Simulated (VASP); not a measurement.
# Ti3Al2 (P4/m) in VASP: relaxation of cell and atoms with PBE

Aim: the relaxation of cell and atoms of Ti3Al2 with PBE.

Everything below comes from runs of VASP 6.6.1. Logs are shortened: lines on timing, memory, paths and dates and some standing lists are left out, and cuts for length are marked.

### 1 The cell of the first run

Symmetry: P4/m, No. 83, tetragonal system. Conventional cell: a = 6.487 Å, b = 6.487 Å, c = 3.906 Å, α = 90.00°, β = 90.00°, γ = 90.00°. Within 3.7 Å of Ti (site symmetry 4/m) lie 8 Ti at 2.84 Å and 4 Al at 2.89 Å. Ti (site symmetry 4/m) has 8 Al at 2.83 Å and 4 Ti at 2.89 Å within 3.7 Å. Within 3.7 Å of Ti (site symmetry m) lie 6 Al at 2.82 to 2.84 Å and 6 Ti at 2.84 to 2.91 Å. Al (site symmetry m) has 9 Ti at 2.82 to 2.89 Å and 3 Al at 2.90 to 2.91 Å within 3.7 Å.

### 2 Relaxation of cell and atoms, PBE

Input file INCAR:

```
SYSTEM = Ti3Al2
PREC     = Accurate       ! precision mode
ENCUT    = 600            ! plane-wave cutoff, eV
EDIFF    = 1E-6           ! SCF threshold, eV
ISMEAR   = 0              ! smearing method
SIGMA    = 0.1            ! smearing width, eV
LREAL    = .False.        ! projectors in reciprocal space
LASPH    = .True.         ! aspherical terms in the spheres
NELM     = 80             ! most SCF steps
ALGO     = Fast           ! electronic algorithm
ISIF     = 3              ! what is computed and relaxed
LWAVE    = .False.        ! write WAVECAR
LCHARG   = .False.        ! write CHGCAR
GGA      = PE             ! functional
IBRION   = 2              ! ionic algorithm
NSW      = 100            ! ionic steps
EDIFFG   = -0.01          ! ionic threshold
```

Input file KPOINTS:

```
regular mesh
0
Gamma
  6 6 8
  0 0 0
```

Input file POSCAR:

```
Ti3Al2
1.0
    6.4868760934      0.0000000000      0.0000000000
    0.0000000000      6.4868760934      0.0000000000
    0.0000000000      0.0000000000      3.9055158766
Ti Al
6 4
Direct
    0.0000000000      0.0000000000      0.0000000000
    0.5000000000      0.5000000000      0.5000000000
    0.8986818103      0.3002038499      0.5000000000
    0.1013181897      0.6997961501      0.5000000000
    0.6997961501      0.8986818103      0.5000000000
    0.3002038499      0.1013181897      0.5000000000
    0.7998714793      0.6015131319      0.0000000000
    0.2001285207      0.3984868681      0.0000000000
    0.6015131319      0.2001285207      0.0000000000
    0.3984868681      0.7998714793      0.0000000000
```

Potentials or basis: VASP PAW PBE potentials, release 64 (Ti_sv, Al).

Started as:

```sh
$ cat potpaw_PBE.64/Ti_sv/POTCAR potpaw_PBE.64/Al/POTCAR > POTCAR
$ mpirun -np 1 vasp_std > vasp.out
```

OUTCAR:

```text
SYSTEM = Ti3Al2
   PREC = Accurate
   ENCUT = 600
   EDIFF = 1E-6
   ISMEAR = 0
   LREAL = .False.
   LASPH = .True.
   NELM = 80
   ISIF = 3
   GGA = PE
   IBRION = 2
   NSW = 100
   EDIFFG = -0.01

 ion  position               nearest neighbor table
   1  0.000  0.000  0.000-   3 2.84   4 2.84   5 2.84   6 2.84   3 2.84   4 2.84   5 2.84   6 2.84
                             7 2.89   8 2.89   9 2.89  10 2.89
   2  0.500  0.500  0.500-   7 2.83   8 2.83   9 2.83  10 2.83   7 2.83   8 2.83   9 2.83  10 2.83
                             3 2.89   4 2.89   5 2.89   6 2.89
   3  0.899  0.300  0.500-   9 2.82   9 2.82   1 2.84   1 2.84   8 2.84   8 2.84   7 2.84   7 2.84
                             2 2.89   4 2.91   6 2.91   5 2.91
   4  0.101  0.700  0.500-  10 2.82  10 2.82   1 2.84   1 2.84   7 2.84   7 2.84   8 2.84   8 2.84
                             2 2.89   3 2.91   6 2.91   5 2.91
   5  0.700  0.899  0.500-   7 2.82   7 2.82   1 2.84   1 2.84   9 2.84   9 2.84  10 2.84  10 2.84
                             2 2.89   6 2.91   3 2.91   4 2.91
   6  0.300  0.101  0.500-   8 2.82   8 2.82   1 2.84   1 2.84  10 2.84  10 2.84   9 2.84   9 2.84
                             2 2.89   5 2.91   3 2.91   4 2.91
   7  0.800  0.602  0.000-   5 2.82   5 2.82   2 2.83   2 2.83   4 2.84   4 2.84   3 2.84   3 2.84
                             1 2.89   9 2.90  10 2.90   8 2.91
   8  0.200  0.398  0.000-   6 2.82   6 2.82   2 2.83   2 2.83   3 2.84   3 2.84   4 2.84   4 2.84
                             1 2.89   9 2.90  10 2.90   7 2.91
   9  0.602  0.200  0.000-   3 2.82   3 2.82   2 2.83   2 2.83   5 2.84   5 2.84   6 2.84   6 2.84
                             1 2.89   7 2.90   8 2.90  10 2.91
  10  0.398  0.800  0.000-   4 2.82   4 2.82   2 2.83   2 2.83   6 2.84   6 2.84   5 2.84   5 2.84
                             1 2.89   7 2.90   8 2.90   9 2.91

  LATTYP: Found a simple tetragonal cell.
 ALAT       =     6.4868760934
 C/A-ratio  =     0.6020642017

  Lattice vectors:

 A1 = (   6.4868760934,   0.0000000000,   0.0000000000)
 A2 = (   0.0000000000,   6.4868760934,   0.0000000000)
 A3 = (   0.0000000000,   0.0000000000,   3.9055158766)

Analysis of symmetry for initial positions (statically):
=====================================================================
 Subroutine PRICEL returns:
 Original cell was already a primitive cell.

 Routine SETGRP: Setting up the symmetry group for a
 simple tetragonal supercell.

 Subroutine GETGRP returns: Found  8 space group operations
 (whereof  8 operations were pure point group operations)
 out of a pool of 16 trial point group operations.

The static configuration has the point symmetry C_4h.

Analysis of symmetry for dynamics (positions and initial velocities):
=====================================================================
 Subroutine PRICEL returns:
 Original cell was already a primitive cell.
[... 135 lines left out ...]
   NELECT =      84.0000    total number of electrons
   NUPDOWN=      -1.0000    fix difference up-down
   EMIN   =  10.00;   EMAX   =-10.00  energy-range for DOS
   EFERMI =   0.00;   METHOD = LEGACY
   ISMEAR =     0;   SIGMA  =   0.10  broadening in eV -4-tet -1-fermi 0-gaus
   EFERMI_NEDOS =   21; number of points for ismear=-14 and -15
   IALGO  =     68    algorithm
   IMIX   =      4    mixing-type and parameters
     AMIX     =   0.40;   BMIX     =  1.00
     AMIX_MAG =   1.60;   BMIX_MAG =  1.00
  volume/ion in A,a.u.               =      16.43       110.90
  Fermi-wavevector in a.u.,A,eV,Ry     =   1.308935  2.473528 23.311006  1.713311
  Thomas-Fermi vector in A             =   2.439568
   LORBIT       =      0    0 simple, 1 ext, 2 COOP (PROOUT), +10 PAW based schemes
   GGA     = PE    functional components
   LHFCALC =     F    Hartree Fock is set to
   AEXX    =    0.0000 exact exchange contribution
   IVDW    =     0    specifies the selected vdW correction
   LEPSILON=     F    determine dielectric tensor
   LRPA    =     F    only Hartree local field effects (RPA)
 conjugate gradient relaxation of ions
 non-spin polarized calculation
 RMM-DIIS sequential band-by-band and
 Gauss-broadening in eV      SIGMA  =   0.10
  energy-cutoff  :      600.00
  volume of cell :      164.34
 maximum number of plane-waves:      5532
 NGX is ok and might be reduce to    54

--------------------------------------- Ionic step        1  -------------------------------------------

 number of electron      84.0000013 magnetization

 Free energy of the ion-electron system (eV)
  ---------------------------------------------------
  ext. energy  EPLUGINS =         0.00000000
  ---------------------------------------------------
  free energy    TOTEN  =       -65.33799074 eV

  energy without entropy =      -65.29578415  energy(sigma->0) =      -65.31688744

------------------------ aborting loop because EDIFF is reached ----------------------------------------

  FORCE on cell =-STRESS in cart. coord.  units (eV):
  Direction    XX          YY          ZZ          XY          YZ          ZX
  --------------------------------------------------------------------------------------
  -------------------------------------------------------------------------------------
  Total       -0.1918655     -0.1918655      0.1048250     -0.0000000     -0.0000000      0.0000000
  in kB       -1.8705010     -1.8705010      1.0219410     -0.0000000     -0.0000000      0.0000000
  external PRESSURE =      -0.9063537 kB  Pullay stress =       0.0000000 kB
[... 251 lines left out ...]
--------------------------------------- Ionic step        7  -------------------------------------------

 number of electron      84.0000009 magnetization

 Free energy of the ion-electron system (eV)
  ---------------------------------------------------
  ext. energy  EPLUGINS =         0.00000000
  ---------------------------------------------------
  free energy    TOTEN  =       -65.33877911 eV

  energy without entropy =      -65.29695716  energy(sigma->0) =      -65.31786813

 E-fermi :   8.2682     XC(G=0): -11.1432

 val. band max:        8.2654210085   @ k =   0.1667   0.1667   0.2500
 cond. band min:       8.2763445327   @ k =   0.0000   0.0000   0.2500
 fundamental gap:      0.0109235242
 Fermi energy:         8.2681718488

 k-point     1 :       0.0000    0.0000    0.0000
  band No.  band energies     occupation
      1     -48.3961      2.00000
      2     -48.3246      2.00000
      3     -48.2804      2.00000
      4     -48.2790      2.00000
      5     -48.2790      2.00000
      6     -48.0716      2.00000
[... 1261 lines left out ...]
     49       9.5127      0.00000
     50       9.7037      0.00000

 [... further k-points ...]
[... 5 lines left out ...]
  --------------------------------------------------------------------------------------
  -------------------------------------------------------------------------------------
  Total       -0.0288943     -0.0288943      0.0322991      0.0000001     -0.0000000      0.0000000
  in kB       -0.2819581     -0.2819581      0.3151825      0.0000008     -0.0000000      0.0000000
  external PRESSURE =      -0.0829113 kB  Pullay stress =       0.0000000 kB
[... 25 lines left out ...]
  FREE ENERGIE OF THE ION-ELECTRON SYSTEM (eV)
  ---------------------------------------------------
  free  energy   TOTEN  =       -65.3387791064 eV

  energy  without entropy=      -65.2969571565  energy(sigma->0) =      -65.31786813

 reached required accuracy - stopping structural energy minimisation
```

OSZICAR:

```text
N       E                     dE             d eps       ncg     rms          rms(c)
DAV:   1     0.112528321508E+04    0.11253E+04   -0.44032E+04  5500   0.208E+03
DAV:   2     0.800158651241E+02   -0.10453E+04   -0.10296E+04  5500   0.626E+02
DAV:   3    -0.543887381516E+02   -0.13440E+03   -0.13110E+03  8640   0.188E+02
DAV:   4    -0.728474074935E+02   -0.18459E+02   -0.18198E+02  8080   0.604E+01
[... 135 lines left out ...]
RMM:   5    -0.653387785060E+02    0.45283E-05   -0.76101E-05  8451   0.453E-02    0.154E-02
RMM:   6    -0.653387766147E+02    0.18913E-05   -0.71879E-05  7577   0.420E-02    0.986E-03
RMM:   7    -0.653387764871E+02    0.12760E-06   -0.30049E-05  7736   0.310E-02    0.365E-03
RMM:   8    -0.653387784869E+02   -0.19997E-05   -0.20483E-05  7014   0.166E-02    0.355E-03
RMM:   9    -0.653387791064E+02   -0.61958E-06   -0.62927E-06  5793   0.113E-02
   7 F= -.65338779E+02 E0= -.65317868E+02  d E =-.144651E-03
```

It took 2.4 h on 1 thread of Oxide Virtual Turin-like, shared host; peak memory 0.56 GiB.

What came out:

- Free energy: -65.3388 eV
- Relaxed volume: 16.42 Å³/atom
- Relaxed cell: a = 6.478 Å, b = 6.478 Å, c = 3.913 Å, α = 90.00°, β = 90.00°, γ = 90.00°
- Space group after relaxing (to 0.1 Å): P4/m (No. 83)
- Energy gained by relaxing: 0.1 meV/atom
- Ionic steps: 7
- Pressure after relaxing: 0.0 GPa
- Largest force after relaxing: 0.005 eV/Å
- Band gap on the k mesh: zero (bands 42 and 43 overlap by 0.75 eV)

Forces in eV/Å, atoms in the order of the input:
```
Ti   0.000  0.000  0.000
Ti   0.000  0.000  0.000
Ti   0.000 -0.004  0.000
Ti   0.000  0.004  0.000
Ti   0.004  0.000  0.000
Ti  -0.004  0.000  0.000
Al  -0.004  0.003  0.000
Al   0.004 -0.003  0.000
Al   0.003  0.004  0.000
Al  -0.003 -0.004  0.000
```

The path:
```tsv
step	energy change (eV)	largest force (eV/Å)	pressure (GPa)	volume (Å³)
1	0.0000	0.0440	-0.09	164.34
2	-0.0006	0.0172	0.04	164.12
3	-0.0006	0.0081	0.09	164.04
4	-0.0006	0.0103	0.21	163.87
5	-0.0006	0.0098	0.14	164.00
6	-0.0008	0.0150	-0.06	164.26
7	-0.0008	0.0054	-0.01	164.19
```

Final structure:
```cif
data_structure
_symmetry_space_group_name_H-M 'P 1'
_symmetry_Int_Tables_number 1
_cell_length_a 6.4778
_cell_length_b 6.4778
_cell_length_c 3.9128
_cell_angle_alpha 90.000
_cell_angle_beta 90.000
_cell_angle_gamma 90.000
_cell_volume 164.19
loop_
_atom_site_label
_atom_site_type_symbol
_atom_site_fract_x
_atom_site_fract_y
_atom_site_fract_z
_atom_site_occupancy
Ti1 Ti 0.00000 0.00000 0.00000 1
Ti2 Ti 0.50000 0.50000 0.50000 1
Ti3 Ti 0.89853 0.30087 0.50000 1
Ti4 Ti 0.10147 0.69913 0.50000 1
Ti5 Ti 0.69913 0.89853 0.50000 1
Ti6 Ti 0.30087 0.10147 0.50000 1
Al1 Al 0.79984 0.60155 0.00000 1
Al2 Al 0.20016 0.39845 0.00000 1
Al3 Al 0.60155 0.20016 0.00000 1
Al4 Al 0.39845 0.79984 0.00000 1
```
